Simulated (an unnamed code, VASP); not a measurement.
# TiB: VASP beside the unnamed code

```
Ti B
1.0
     0.00000    2.10100    2.00645
     2.10100    0.00000    2.00645
     2.10100    2.10100    0.00000
Ti B
1 1
Direct
  0.75000 0.75000 0.75000
  0.00000 0.00000 0.00000
```

Change from the starting cell: strain -0.0450 x Voigt [0, 0, 1, 0, 0, 0], atoms carried along.

Alike in both runs: task single point; functional LDA; k mesh 20 × 20 × 20; occupations gaussian, width 0.15 eV; no spin polarisation.

|  | VASP | unnamed code |
| --- | --- | --- |
| version | VASP 6.6.1 | unnamed code |
| potentials or method | VASP PAW LDA potentials, release 64 (Ti_sv, B) | scalar-relativistic, plane waves, PAW |
| plane-wave cutoff (eV) | 520 | 420 |
| valence electrons in the cell | 15 | 15 |

|  | VASP | unnamed code | unnamed code less VASP |
| --- | --- | --- | --- |
| gap on the k mesh at the Fermi level (eV) | none | none | - |
| pressure (GPa) | 125.6 | 125.3 | -0.34 |
| traceless stress, the component that is largest in VASP (GPa) | -8.05 | -8.09 | -0.043 |

LDA's correlation is that of Perdew and Zunger in VASP and of Perdew and Wang (1992) in the unnamed code. A gap of «none» marks a metal or a gap that the smearing closes. Both programs put the cell under a high pressure, so it lies far from rest at this level.

Noted on VASP's run: the cell as given lies far from equilibrium.
